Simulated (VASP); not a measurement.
# TaN (P-62m) in VASP: relaxation of cell and atoms with LDA

Aim: the relaxation of cell and atoms of TaN with LDA.

Program: VASP 6.6.1. These are calculated values, not measurements. Logs are shortened: lines on timing, memory, paths and dates and some standing lists are left out, and cuts for length are marked.

### Step 1. The cell of the first run

Symmetry: P-62m, No. 189, hexagonal system. The conventional cell has a = 5.196 Å, b = 5.196 Å, c = 2.911 Å, α = 90.00°, β = 90.00°, γ = 120.00°. Within 3.0 Å of Ta (site symmetry -6) lie 6 N at 2.16 Å and 5 Ta at 2.91 to 3.00 Å. Ta (site symmetry -62m) has 3 N at 2.04 Å within 2.7 Å. N (site symmetry m2m) has 5 Ta at 2.04 to 2.16 Å and 6 N at 2.77 to 2.91 Å within 3.0 Å.

### Step 2. Relaxation of cell and atoms, LDA

The input, INCAR:

```
PREC = Accurate ; ENCUT = 700
EDIFF = 1E-7 ; ISMEAR = -1
SIGMA = 0.1 ; LREAL = F
LASPH = T ; NELM = 120
ALGO = Normal ; ISIF = 3
LWAVE = F ; LCHARG = F
IBRION = 2 ; NSW = 60
EDIFFG = -0.01 ; GGA_COMPAT = F
NELMIN = 4
```

The input, KPOINTS:

```
Automatic mesh
0
Gamma
  5 5 8
```

The input, POSCAR:

```
TaN
1.0
    5.1960000000      0.0000000000      0.0000000000
   -2.5980000000      4.4998680000      0.0000000000
    0.0000000000      0.0000000000      2.9110000000
Ta N
3 3
Direct
    0.3333333333      0.6666666667      0.5000000000
    0.6666666667      0.3333333333      0.5000000000
    0.0000000000      0.0000000000      0.0000000000
    0.3928500000      0.0000000000      0.0000000000
    0.6071500000      0.6071500000      0.0000000000
    0.0000000000      0.3928500000      0.0000000000
```

Potentials or basis: VASP PAW LDA potentials, release 64 (Ta_sv_GW, N).

Launch:

```bash
cat potpaw_LDA.64/Ta_sv_GW/POTCAR potpaw_LDA.64/N/POTCAR > POTCAR
mpirun -np 1 vasp_std > vasp.out
```

OUTCAR:

```text
PREC = Accurate
   ENCUT = 700
   EDIFF = 1E-7
   ISMEAR = -1
   LREAL = F
   LASPH = T
   NELM = 120
   ISIF = 3
   IBRION = 2
   NSW = 60
   EDIFFG = -0.01
   NELMIN = 4

 ion  position               nearest neighbor table
   1  0.333  0.667  0.500-   5 2.16   5 2.16   6 2.16   6 2.16   4 2.16   4 2.16   2 3.00   2 3.00
                             2 3.00
   2  0.667  0.333  0.500-   6 2.16   6 2.16   4 2.16   4 2.16   5 2.16   5 2.16   1 3.00   1 3.00
                             1 3.00
   3  0.000  0.000  0.000-   4 2.04   5 2.04   6 2.04
   4  0.393  0.000  0.000-   3 2.04   1 2.16   1 2.16   2 2.16   2 2.16
   5  0.607  0.607  0.000-   3 2.04   1 2.16   1 2.16   2 2.16   2 2.16
   6  0.000  0.393  0.000-   3 2.04   2 2.16   2 2.16   1 2.16   1 2.16

  LATTYP: Found a hexagonal cell.
 ALAT       =     5.1960000000
 C/A-ratio  =     0.5602386451

  Lattice vectors:

 A1 = (   5.1960000000,   0.0000000000,   0.0000000000)
 A2 = (  -2.5980000000,   4.4998680000,   0.0000000000)
 A3 = (   0.0000000000,   0.0000000000,   2.9110000000)

Analysis of symmetry for initial positions (statically):
=====================================================================
 Subroutine PRICEL returns:
 Original cell was already a primitive cell.

 Routine SETGRP: Setting up the symmetry group for a
 hexagonal supercell.

 Subroutine GETGRP returns: Found 12 space group operations
 (whereof 12 operations were pure point group operations)
 out of a pool of 24 trial point group operations.

The static configuration has the point symmetry D_3h.

Analysis of symmetry for dynamics (positions and initial velocities):
=====================================================================
 Subroutine PRICEL returns:
 Original cell was already a primitive cell.

 Routine SETGRP: Setting up the symmetry group for a
 hexagonal supercell.

 Subroutine GETGRP returns: Found 12 space group operations
 (whereof 12 operations were pure point group operations)
 out of a pool of 24 trial point group operations.

The dynamic configuration has the point symmetry D_3h.

 Subroutine INISYM returns: Found 12 space group operations
 (whereof 12 operations are pure point group operations),
 and found     1 'primitive' translations

----------------------------------------------------------------------------------------

                                     Primitive cell

  volume of cell :      68.0630

  direct lattice vectors                    reciprocal lattice vectors
     5.196000000  0.000000000  0.000000000     0.192455735  0.111114370  0.000000000
    -2.598000000  4.499868000  0.000000000     0.000000000  0.222228741  0.000000000
     0.000000000  0.000000000  2.911000000     0.000000000  0.000000000  0.343524562

  length of vectors
     5.196000000  5.196000002  2.911000000     0.222228741  0.222228741  0.343524562

  position of ions in fractional coordinates (direct lattice)
     0.333333333  0.666666667  0.500000000
     0.666666667  0.333333333  0.500000000
     0.000000000  0.000000000  0.000000000
     0.392850000  0.000000000  0.000000000
     0.607150000  0.607150000  0.000000000
     0.000000000  0.392850000  0.000000000

  ion indices of the primitive-cell ions
   primitive index   ion index
                 1           1
                 2           2
                 3           3
                 4           4
                 5           5
                 6           6

----------------------------------------------------------------------------------------

 KPOINTS: Automatic mesh

Automatic generation of k-mesh.
 Grid dimensions read from file:
 generate k-points for:    5    5    8

 Generating k-lattice:

  Cartesian coordinates                     Fractional coordinates (reciprocal lattice)
     0.038491147  0.022222874  0.000000000     0.200000000 -0.000000000  0.000000000
     0.000000000  0.044445748  0.000000000     0.000000000  0.200000000  0.000000000
     0.000000000  0.000000000  0.042940570     0.000000000  0.000000000  0.125000000

  Length of vectors
     0.044445748  0.044445748  0.042940570

  Shift w.r.t. Gamma in fractional coordinates (k-lattice)
     0.000000000  0.000000000  0.000000000

 Subroutine IBZKPT returns following result:
 ===========================================

 Found     25 irreducible k-points:

 Following reciprocal coordinates:
            Coordinates               Weight
  0.000000  0.000000  0.000000      1.000000
  0.200000 -0.000000  0.000000      6.000000
  0.400000  0.000000  0.000000      6.000000
  0.200000  0.200000  0.000000      6.000000
  0.400000  0.200000  0.000000      6.000000
  0.000000  0.000000  0.125000      2.000000
[... 16 lines left out ...]
  0.400000  0.000000  0.500000      6.000000
  0.200000  0.200000  0.500000      6.000000
   k-points           NKPTS =     25   k-points in BZ     NKDIM =     25   number of bands    NBANDS=     32
   number of dos      NEDOS =    301   number of ions     NIONS =      6
   total plane-waves  NPLWV =  64512
   dimension x,y,z NGX =    48 NGY =   48 NGZ =   28
   dimension x,y,z NGXF=    96 NGYF=   96 NGZF=   56
   ions per type =               3   3
   NGX,Y,Z   is equivalent  to a cutoff of  15.36, 15.36, 15.99 a.u.
   NGXF,Y,Z  is equivalent  to a cutoff of  30.72, 30.72, 31.98 a.u.
 SYSTEM =  unknown system
   PREC   = accura    normal or accurate (medium, high low for compatibility)
   ISTART =      0    job   : 0-new  1-cont  2-samecut
   ICHARG =      2    charge: 1-file 2-atom 10-const
   ISPIN  =      1    spin polarized calculation?
   LNONCOLLINEAR =      F non collinear calculations
   LSORBIT =      F    spin-orbit coupling
   LASPH  =      T    aspherical Exc in radial PAW
   ENCUT  =  700.0 eV  51.45 Ry    7.17 a.u.  11.21 11.21  6.28*2*pi/ulx,y,z
   NELM   =    120;   NELMIN=  4; NELMDL= -5     # of ELM steps
   EDIFF  = 0.1E-06   stopping-criterion for ELM
   LREAL  =      F    real-space projection
   EDIFFG = -.1E-01   stopping-criterion for IOM
   NSW    =     60    number of steps for IOM
   IBRION =      2    ionic relax: 0-MD 1-quasi-New 2-CG
   NFREE  =      1    steps in history (QN), initial steepest desc. (CG)
   ISIF   =      3    stress and relaxation
   ISYM   =      2    0-nonsym 1-usesym 2-fastsym
   POTIM  = 0.5000    time-step for ionic-motion
   TEBEG  =    0.0;   TEEND  =   0.0 temperature during run
   PSTRESS=    0.0 pullay stress
   NELECT =      54.0000    total number of electrons
   NUPDOWN=      -1.0000    fix difference up-down
   EMIN   =  10.00;   EMAX   =-10.00  energy-range for DOS
   EFERMI =   0.00;   METHOD = LEGACY
   ISMEAR =    -1;   SIGMA  =   0.10  broadening in eV -4-tet -1-fermi 0-gaus
   EFERMI_NEDOS =   21; number of points for ismear=-14 and -15
   IALGO  =     38    algorithm
   IMIX   =      4    mixing-type and parameters
     AMIX     =   0.40;   BMIX     =  1.00
     AMIX_MAG =   1.60;   BMIX_MAG =  1.00
  volume/ion in A,a.u.               =      11.34        76.55
  Fermi-wavevector in a.u.,A,eV,Ry     =   1.515546  2.863966 31.250934  2.296879
  Thomas-Fermi vector in A             =   2.625055
   LORBIT       =      0    0 simple, 1 ext, 2 COOP (PROOUT), +10 PAW based schemes
   GGA     = CA    functional components
   LHFCALC =     F    Hartree Fock is set to
   AEXX    =    0.0000 exact exchange contribution
   IVDW    =     0    specifies the selected vdW correction
   LEPSILON=     F    determine dielectric tensor
   LRPA    =     F    only Hartree local field effects (RPA)
 conjugate gradient relaxation of ions
 non-spin polarized calculation
  energy-cutoff  :      700.00
  volume of cell :       68.06
 maximum number of plane-waves:      2892
 NGX is ok and might be reduce to    48

--------------------------------------- Ionic step        1  -------------------------------------------

 number of electron      54.0000000 magnetization

 Free energy of the ion-electron system (eV)
  ---------------------------------------------------
  ext. energy  EPLUGINS =         0.00000000
  ---------------------------------------------------
  free energy    TOTEN  =       -81.65354964 eV

  energy without entropy =      -81.62690468  energy(sigma->0) =      -81.64022716

------------------------ aborting loop because EDIFF is reached ----------------------------------------

  FORCE on cell =-STRESS in cart. coord.  units (eV):
  Direction    XX          YY          ZZ          XY          YZ          ZX
  --------------------------------------------------------------------------------------
  -------------------------------------------------------------------------------------
  Total       -3.4589201     -3.4589201     -4.5856489      0.0000000      0.0000000      0.0000000
  in kB      -81.4216682    -81.4216682   -107.9444367      0.0000000      0.0000000      0.0000000
  external PRESSURE =     -90.2625910 kB  Pullay stress =       0.0000000 kB
[... 101 lines left out ...]
  FREE ENERGIE OF THE ION-ELECTRON SYSTEM (eV)
  ---------------------------------------------------
  free  energy   TOTEN  =       -81.7071542885 eV

  energy  without entropy=      -81.6812708819  energy(sigma->0) =      -81.69421259

[... ionic steps 4 to 7 ...]

--------------------------------------- Ionic step        8  -------------------------------------------

 number of electron      53.9999996 magnetization

------------------------ aborting loop because EDIFF is reached ----------------------------------------
[... 75 lines left out ...]
--------------------------------------- Ionic step       10  -------------------------------------------

 number of electron      53.9999996 magnetization

 Free energy of the ion-electron system (eV)
  ---------------------------------------------------
  ext. energy  EPLUGINS =         0.00000000
  ---------------------------------------------------
  free energy    TOTEN  =       -81.70750986 eV

  energy without entropy =      -81.68168343  energy(sigma->0) =      -81.69459665

 E-fermi :  12.5345     XC(G=0): -13.7682

 val. band max:       12.3357706012   @ k =   0.2000  -0.0000   0.1250
 cond. band min:      12.6642324687   @ k =   0.2000  -0.0000   0.2500
 fundamental gap:      0.3284618674
 Fermi energy:        12.5345409165

 k-point     1 :       0.0000    0.0000    0.0000
  band No.  band energies     occupation
      1     -56.5437      2.00000
      2     -56.4920      2.00000
      3     -55.9071      2.00000
      4     -23.6067      2.00000
      5     -23.6067      2.00000
      6     -23.2270      2.00000
[... 829 lines left out ...]
     31      14.7080      0.00000
     32      15.9274      0.00000

 [... further k-points ...]

------------------------ aborting loop because EDIFF is reached ----------------------------------------

  FORCE on cell =-STRESS in cart. coord.  units (eV):
  Direction    XX          YY          ZZ          XY          YZ          ZX
  --------------------------------------------------------------------------------------
  -------------------------------------------------------------------------------------
  Total       -0.0439359     -0.0439359     -0.0157705      0.0000000      0.0000000      0.0000000
  in kB       -1.0624771     -1.0624771     -0.3813689      0.0000000      0.0000000      0.0000000
  external PRESSURE =      -0.8354410 kB  Pullay stress =       0.0000000 kB
[... 21 lines left out ...]
  FREE ENERGIE OF THE ION-ELECTRON SYSTEM (eV)
  ---------------------------------------------------
  free  energy   TOTEN  =       -81.7075098630 eV

  energy  without entropy=      -81.6816834334  energy(sigma->0) =      -81.69459665

 reached required accuracy - stopping structural energy minimisation
```

It took 11 min on 1 thread of AMD EPYC 7R13 (Zen 3), shared host; peak memory 0.23 GiB.

What came out:

```yaml
Free_energy: -81.7075 eV
Relaxed_volume: 11.04 Å³/atom
Relaxed_cell: a = 5.157 Å, b = 5.157 Å, c = 2.877 Å, α = 90.00°, β = 90.00°, γ = 120.00°
Space_group_after_relaxing_to_0.1_Å: P-62m (No. 189)
Energy_gained_by_relaxing: 9.0 meV/atom
Ionic_steps: 10
Pressure_after_relaxing: -0.1 GPa
Largest_force_after_relaxing: 0.008 eV/Å
Band_gap_on_the_k_mesh: zero (bands 27 and 28 overlap by 3.18 eV)
```

Forces in eV/Å, atoms in the order of the input:
```
Ta   0.000  0.000  0.000
Ta   0.000  0.000  0.000
Ta   0.000  0.000  0.000
N    0.008  0.000  0.000
N   -0.004 -0.007  0.000
N   -0.004  0.007  0.000
```

Step by step:
| step | energy change (eV) | largest force (eV/Å) | pressure (GPa) | volume (Å³) |
| --- | --- | --- | --- | --- |
| 1 | 0.0000 | 0.0620 | -9.03 | 68.06 |
| 2 | 0.2971 | 0.3589 | 27.43 | 61.96 |
| 3 | -0.0536 | 0.0524 | -0.21 | 66.29 |
| 4 | -0.0536 | 0.0553 | 0.01 | 66.25 |
| 5 | -0.0536 | 0.0573 | 0.22 | 66.21 |
| 6 | -0.0538 | 0.0069 | 0.15 | 66.22 |
| 7 | -0.0539 | 0.0177 | 0.17 | 66.21 |
| 8 | -0.0539 | 0.0161 | 0.17 | 66.21 |
| 9 | -0.0539 | 0.0011 | -0.34 | 66.30 |
| 10 | -0.0540 | 0.0085 | -0.08 | 66.25 |

Final structure:
```
CELL_PARAMETERS angstrom
5.15685 0.00000 0.00000
-2.57842 4.46596 0.00000
0.00000 0.00000 2.87681
ATOMIC_POSITIONS crystal
Ta 0.33333 0.66667 0.50000
Ta 0.66667 0.33333 0.50000
Ta 0.00000 0.00000 0.00000
N 0.39304 0.00000 0.00000
N 0.60696 0.60696 0.00000
N 0.00000 0.39304 0.00000
```

Levels at points of the mesh, in eV from the Fermi level:
| k point | band 23 | band 24 | band 25 | band 26 | band 27 | band 28 | band 29 | band 30 | band 31 | band 32 |
| --- | --- | --- | --- | --- | --- | --- | --- | --- | --- | --- |
| (0.00, 0.00, 0.00) | -5.26 | -4.42 | -3.44 | -2.10 | -1.09 | -1.09 | 0.46 | 0.46 | 1.70 | 1.89 |
| (0.00, 0.00, 0.50) | -4.69 | -4.48 | -3.06 | -3.06 | 1.81 | 1.81 | 2.01 | 2.13 | 2.13 | 3.27 |

Caveat: spin-orbit coupling is left out, which moves the levels of the heavy elements.

The gap in the log of VASP goes by the Fermi energy; the results here count the filled bands.